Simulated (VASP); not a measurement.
# LiF (I4/mmm) in VASP: single point with r2SCAN

Aim: the single point of LiF with r2SCAN.

Program: VASP 6.6.1. These are calculated values, not measurements. Logs are shortened: lines on timing, memory, paths and dates and some standing lists are left out, and cuts for length are marked.

## Step 1: The cell of the first run

Symmetry: I4/mmm, No. 139, tetragonal system. Conventional cell: a = 2.620 Å, b = 2.620 Å, c = 4.028 Å, α = 90.00°, β = 90.00°, γ = 90.00°. Li (site symmetry 4/mmm) has 6 F at 1.85 to 2.01 Å within 2.5 Å. F (site symmetry 4/mmm) has 6 Li at 1.85 to 2.01 Å within 2.5 Å.

## Step 2: Single point, r2SCAN (strain -0.080 along x and y, +0.000 along z)

POSCAR

```
LiF
1.0
    0.0000000000      1.8528800000      2.0140000000
    1.8528800000      0.0000000000      2.0140000000
    1.8528800000      1.8528800000      0.0000000000
Li F
1 1
Direct
    0.0000000000      0.0000000000      0.0000000000
    0.5000000000      0.5000000000      0.5000000000
```

INCAR.step1

```
SYSTEM = LiF
PREC = Accurate
ENCUT = 1490
ISMEAR = 0
SIGMA = 0.05
LREAL = .FALSE.
LASPH = .TRUE.
NELM = 120
NBANDS = 12
GGA = PE
ALGO = Normal
EDIFF = 1E-5
LWAVE = .TRUE.
LCHARG = .FALSE.
GGA_COMPAT = .FALSE.
```

INCAR.step2

```
SYSTEM = LiF
PREC = Accurate
ENCUT = 1490
EDIFF = 1E-6
ISMEAR = 0
SIGMA = 0.05
LREAL = .FALSE.
LASPH = .TRUE.
NELM = 120
ALGO = Normal
ISIF = 2
LWAVE = .FALSE.
LCHARG = .FALSE.
METAGGA = R2SCAN
LMIXTAU = .TRUE.
NBANDS = 12
ISTART = 1
GGA_COMPAT = .FALSE.
```

KPOINTS

```
regular mesh
0
G
  10 10 10
  0 0 0
```

Potentials or basis: VASP PAW PBE potentials, release 64 (Li_sv, F_h).

Launch:

```bash
$ cat potpaw_PBE.64/Li_sv/POTCAR potpaw_PBE.64/F_h/POTCAR > POTCAR
$ cp INCAR.step1 INCAR
$ mpirun -np 1 vasp_std > vasp.out
$ cp INCAR.step2 INCAR
$ mpirun -np 1 vasp_std > vasp.out
```

OUTCAR:

```text
SYSTEM = LiF
   PREC = Accurate
   ENCUT = 1490
   EDIFF = 1E-6
   ISMEAR = 0
   LREAL = .FALSE.
   LASPH = .TRUE.
   NELM = 120
   ISIF = 2
   METAGGA = R2SCAN
   ISTART = 1

 ion  position               nearest neighbor table
   1  0.000  0.000  0.000-   2 1.85   2 1.85   2 1.85   2 1.85   2 2.01   2 2.01
   2  0.500  0.500  0.500-   1 1.85   1 1.85   1 1.85   1 1.85   1 2.01   1 2.01

  LATTYP: Found a body centered tetragonal cell.
 ALAT       =     2.6203680254
 C/A-ratio  =     1.5371886548

  Lattice vectors:

 A1 = (  -1.8528800000,   0.0000000000,   2.0140000000)
 A2 = (   1.8528800000,   0.0000000000,   2.0140000000)
 A3 = (   0.0000000000,   1.8528800000,  -2.0140000000)

Analysis of symmetry for initial positions (statically):
=====================================================================
 Subroutine PRICEL returns:
 Original cell was already a primitive cell.

 Routine SETGRP: Setting up the symmetry group for a
 body centered tetragonal supercell.

 Subroutine GETGRP returns: Found 16 space group operations
 (whereof 16 operations were pure point group operations)
 out of a pool of 16 trial point group operations.

The static configuration has the point symmetry D_4h.

Analysis of symmetry for dynamics (positions and initial velocities):
=====================================================================
 Subroutine PRICEL returns:
 Original cell was already a primitive cell.

 Routine SETGRP: Setting up the symmetry group for a
 body centered tetragonal supercell.

 Subroutine GETGRP returns: Found 16 space group operations
 (whereof 16 operations were pure point group operations)
 out of a pool of 16 trial point group operations.

The dynamic configuration has the point symmetry D_4h.

 Subroutine INISYM returns: Found 16 space group operations
 (whereof 16 operations are pure point group operations),
 and found     1 'primitive' translations

----------------------------------------------------------------------------------------

                                     Primitive cell

  volume of cell :      13.8288

  direct lattice vectors                    reciprocal lattice vectors
     0.000000000  1.852880000  2.014000000    -0.269850179  0.269850179  0.248262165
     1.852880000  0.000000000  2.014000000     0.269850179 -0.269850179  0.248262165
     1.852880000  1.852880000  0.000000000     0.269850179  0.269850179 -0.248262165

  length of vectors
     2.736669563  2.736669563  2.620368025     0.455271722  0.455271722  0.455271722

  position of ions in fractional coordinates (direct lattice)
     0.000000000  0.000000000  0.000000000
     0.500000000  0.500000000  0.500000000

  ion indices of the primitive-cell ions
   primitive index   ion index
                 1           1
                 2           2

----------------------------------------------------------------------------------------

 KPOINTS: regular mesh

Automatic generation of k-mesh.
 Grid dimensions read from file:
 generate k-points for:   10   10   10

 Generating k-lattice:

  Cartesian coordinates                     Fractional coordinates (reciprocal lattice)
    -0.026985018  0.026985018  0.024826216     0.100000000  0.000000000  0.000000000
     0.026985018 -0.026985018  0.024826216     0.000000000  0.100000000  0.000000000
     0.026985018  0.026985018 -0.024826216     0.000000000  0.000000000  0.100000000

  Length of vectors
     0.045527172  0.045527172  0.045527172

  Shift w.r.t. Gamma in fractional coordinates (k-lattice)
     0.000000000  0.000000000  0.000000000

 Subroutine IBZKPT returns following result:
 ===========================================

 Found    102 irreducible k-points:

 Following reciprocal coordinates:
            Coordinates               Weight
  0.000000  0.000000  0.000000      1.000000
  0.100000 -0.000000  0.000000      8.000000
  0.200000 -0.000000  0.000000      8.000000
  0.300000  0.000000  0.000000      8.000000
  0.400000 -0.000000  0.000000      8.000000
  0.500000  0.000000  0.000000      4.000000
[... 16 lines left out ...]
  0.300000  0.300000  0.000000      2.000000
  0.400000  0.300000  0.000000      8.000000
 [... further k-points ...]
   k-points           NKPTS =    102   k-points in BZ     NKDIM =    102   number of bands    NBANDS=     12
   number of dos      NEDOS =    301   number of ions     NIONS =      2
   total plane-waves  NPLWV =  46656
   dimension x,y,z NGX =    36 NGY =   36 NGZ =   36
   dimension x,y,z NGXF=    72 NGYF=   72 NGZF=   72
   ions per type =               1   1
   NGX,Y,Z   is equivalent  to a cutoff of  21.87, 21.87, 22.84 a.u.
   NGXF,Y,Z  is equivalent  to a cutoff of  43.74, 43.74, 45.68 a.u.
 SYSTEM =  LiF
   PREC   = accura    normal or accurate (medium, high low for compatibility)
   ISTART =      1    job   : 0-new  1-cont  2-samecut
   ICHARG =      0    charge: 1-file 2-atom 10-const
   ISPIN  =      1    spin polarized calculation?
   LNONCOLLINEAR =      F non collinear calculations
   LSORBIT =      F    spin-orbit coupling
   LASPH  =      T    aspherical Exc in radial PAW
   ENCUT  = 1490.0 eV 109.51 Ry   10.46 a.u.   8.61  8.61  8.25*2*pi/ulx,y,z
   NELM   =    120;   NELMIN=  2; NELMDL=  0     # of ELM steps
   EDIFF  = 0.1E-05   stopping-criterion for ELM
   LREAL  =      F    real-space projection
[... 7 lines left out ...]
   TEBEG  =    0.0;   TEEND  =   0.0 temperature during run
   PSTRESS=    0.0 pullay stress
   NELECT =      10.0000    total number of electrons
   NUPDOWN=      -1.0000    fix difference up-down
   EMIN   =  10.00;   EMAX   =-10.00  energy-range for DOS
   EFERMI =   0.00;   METHOD = LEGACY
   ISMEAR =     0;   SIGMA  =   0.05  broadening in eV -4-tet -1-fermi 0-gaus
   EFERMI_NEDOS =   21; number of points for ismear=-14 and -15
   IALGO  =     38    algorithm
   IMIX   =      4    mixing-type and parameters
     AMIX     =   0.40;   BMIX     =  1.00
     AMIX_MAG =   1.60;   BMIX_MAG =  1.00
  volume/ion in A,a.u.               =       6.91        46.66
  Fermi-wavevector in a.u.,A,eV,Ry     =   1.469423  2.776807 29.377751  2.159204
  Thomas-Fermi vector in A             =   2.584802
   LORBIT       =      0    0 simple, 1 ext, 2 COOP (PROOUT), +10 PAW based schemes
   METAGGA = R2SCAN    functional components
   LHFCALC =     F    Hartree Fock is set to
   AEXX    =    0.0000 exact exchange contribution
   IVDW    =     0    specifies the selected vdW correction
   LEPSILON=     F    determine dielectric tensor
   LRPA    =     F    only Hartree local field effects (RPA)
 non-spin polarized calculation
 Gauss-broadening in eV      SIGMA  =   0.05
  energy-cutoff  :     1490.00
  volume of cell :       13.83
 maximum number of plane-waves:      1830
   NGX = 17   NGY = 17   NGZ = 17

 number of electron      10.0000001 magnetization

 Free energy of the ion-electron system (eV)
  ---------------------------------------------------
  ext. energy  EPLUGINS =         0.00000000
  ---------------------------------------------------
  free energy    TOTEN  =       -11.80467077 eV

  energy without entropy =      -11.80467077  energy(sigma->0) =      -11.80467077

 E-fermi :   0.4805     XC(G=0): -11.4454

 val. band max:        0.1543585421   @ k =   0.0000   0.0000   0.0000
 cond. band min:      11.8952965972   @ k =   0.0000   0.0000   0.0000
 fundamental gap:     11.7409380551
 Fermi energy:         0.4805236115

 k-point     1 :       0.0000    0.0000    0.0000
  band No.  band energies     occupation
      1     -41.6098      2.00000
      2     -21.5251      2.00000
      3      -0.0038      2.00000
      4      -0.0038      2.00000
      5       0.1544      2.00000
      6      11.8953      0.00000
      7      26.8949      0.00000
      8      26.9308      0.00000
      9      27.7142      0.00000
     10      27.7142      0.00000
     11      29.4047      0.00000
     12      29.4047      0.00000

 k-point     2 :       0.1000   -0.0000    0.0000
  band No.  band energies     occupation
      1     -41.5983      2.00000
      2     -21.4796      2.00000
      3      -0.3003      2.00000
      4      -0.0163      2.00000
      5       0.0692      2.00000
      6      12.1796      0.00000
      7      24.3096      0.00000
      8      25.7382      0.00000
      9      27.1603      0.00000
     10      28.5520      0.00000
     11      29.5197      0.00000
     12      29.9823      0.00000

 k-point     3 :       0.2000   -0.0000    0.0000
  band No.  band energies     occupation
      1     -41.5681      2.00000
      2     -21.3567      2.00000
      3      -1.1031      2.00000
      4      -0.0640      2.00000
      5      -0.0477      2.00000
      6      12.7616      0.00000
      7      21.6872      0.00000
      8      23.9689      0.00000
      9      25.6587      0.00000
     10      29.9435      0.00000
     11      30.6023      0.00000
     12      31.0876      0.00000

 k-point     4 :       0.3000    0.0000    0.0000
  band No.  band energies     occupation
      1     -41.5308      2.00000
      2     -21.1966      2.00000
      3      -2.0196      2.00000
      4      -0.2126      2.00000
      5      -0.0840      2.00000
      6      13.0870      0.00000
      7      20.3657      0.00000
      8      22.4789      0.00000
      9      24.1813      0.00000
     10      31.7601      0.00000
     11      32.5371      0.00000
     12      32.8466      0.00000

 k-point     5 :       0.4000   -0.0000    0.0000
  band No.  band energies     occupation
      1     -41.5005      2.00000
      2     -21.0599      2.00000
      3      -2.7140      2.00000
      4      -0.3275      2.00000
      5      -0.1114      2.00000
      6      12.9901      0.00000
      7      20.1625      0.00000
      8      21.5141      0.00000
      9      23.1938      0.00000
     10      33.6369      0.00000
     11      34.8608      0.00000
     12      34.9209      0.00000
[... 228 lines left out ...]
      1     -41.4902      2.00000
      2     -20.9838      2.00000
      3      -2.4027      2.00000
      4      -1.3597      2.00000
      5      -0.1309      2.00000
      6      14.6509      0.00000
      7      17.7422      0.00000
      8      22.9853      0.00000
      9      23.3929      0.00000
     10      33.3653      0.00000
     11      33.5107      0.00000
     12      34.3087      0.00000

 k-point    22 :      -0.2000    0.2000    0.0000
  band No.  band energies     occupation
      1     -41.5148      2.00000
      2     -21.1299      2.00000
      3      -1.9591      2.00000
      4      -0.9204      2.00000
      5      -0.0062      2.00000
      6      14.1286      0.00000
      7      18.3597      0.00000
      8      23.3195      0.00000
      9      24.0386      0.00000
     10      31.2772      0.00000
     11      31.6068      0.00000
     12      34.4510      0.00000

 k-point    23 :       0.3000    0.3000    0.0000
  band No.  band energies     occupation
      1     -41.5287      2.00000
      2     -21.0230      2.00000
      3      -2.3960      2.00000
      4      -0.6738      2.00000
      5      -0.6738      2.00000
      6      14.7445      0.00000
      7      20.7839      0.00000
      8      22.2981      0.00000
      9      25.1910      0.00000
     10      25.1910      0.00000
     11      39.5197      0.00000
     12      39.8326      0.00000

 k-point    24 :       0.4000    0.3000    0.0000
  band No.  band energies     occupation
      1     -41.5082      2.00000
      2     -20.8911      2.00000
      3      -2.9059      2.00000
      4      -0.9386      2.00000
      5      -0.7614      2.00000
      6      15.4305      0.00000
      7      19.7865      0.00000
      8      21.9523      0.00000
      9      24.9004      0.00000
     10      25.9426      0.00000
     11      39.0607      0.00000
     12      40.4323      0.00000

 [... further k-points ...]

------------------------ aborting loop because EDIFF is reached ----------------------------------------

  FORCE on cell =-STRESS in cart. coord.  units (eV):
  Direction    XX          YY          ZZ          XY          YZ          ZX
  --------------------------------------------------------------------------------------
  -------------------------------------------------------------------------------------
  Total        1.6899578      1.6899578      0.4333049      0.0000000      0.0000000      0.0000000
  in kB      195.7953548    195.7953548     50.2018968      0.0000000      0.0000000      0.0000000
  external PRESSURE =     147.2642021 kB  Pullay stress =       0.0000000 kB

 VOLUME and BASIS-vectors are now :
 -----------------------------------------------------------------------------
  energy-cutoff  :     1490.00
  volume of cell :       13.83
      direct lattice vectors                 reciprocal lattice vectors
     0.000000000  1.852880000  2.014000000    -0.269850179  0.269850179  0.248262165
     1.852880000  0.000000000  2.014000000     0.269850179 -0.269850179  0.248262165
     1.852880000  1.852880000  0.000000000     0.269850179  0.269850179 -0.248262165

 POSITION                                       TOTAL-FORCE (eV/Angst)
 -----------------------------------------------------------------------------------
      0.00000      0.00000      0.00000         0.000000      0.000000      0.000000
      1.85288      1.85288      2.01400        -0.000000     -0.000000      0.000000
 -----------------------------------------------------------------------------------
    total drift:                                0.000000      0.000000      0.000000

  FREE ENERGIE OF THE ION-ELECTRON SYSTEM (eV)
  ---------------------------------------------------
  free  energy   TOTEN  =       -11.8046707662 eV

  energy  without entropy=      -11.8046707662  energy(sigma->0) =      -11.80467077
```

It took 7.9 min on 1 thread of AMD EPYC 7R43 (Zen 3), shared host; peak memory 0.22 GiB.

Results:

```
Free energy            : -11.8047 eV
Pressure               : 14.7 GPa
Band gap on the k mesh : 11.74 eV
```

Levels at points of the mesh, in eV from the valence-band top:
```csv
k point,band 1,band 2,band 3,band 4,band 5,band 6,band 7,band 8,band 9,band 10
"(0.00, 0.00, 0.00)",-41.76,-21.68,-0.16,-0.16,0.00,11.74,26.74,26.78,27.56,27.56
"(0.50, 0.00, 0.00)",-41.64,-21.16,-3.13,-0.52,-0.28,12.72,20.10,21.02,22.70,34.51
"(0.50, 0.50, 0.00)",-41.64,-20.84,-3.96,-1.16,-1.16,16.63,19.16,21.20,24.97,24.97
"(0.50, 0.00, 0.50)",-41.60,-20.70,-3.86,-1.80,-1.18,17.91,18.36,21.04,22.77,24.48
```

Caveat: the cell differs from its parent crystal (strain -0.080 along x and y, +0.000 along z); the stress differs along the axes, from 5 to 20 GPa; the PAW data sets were made with another functional, which shifts forces and pressure a little.
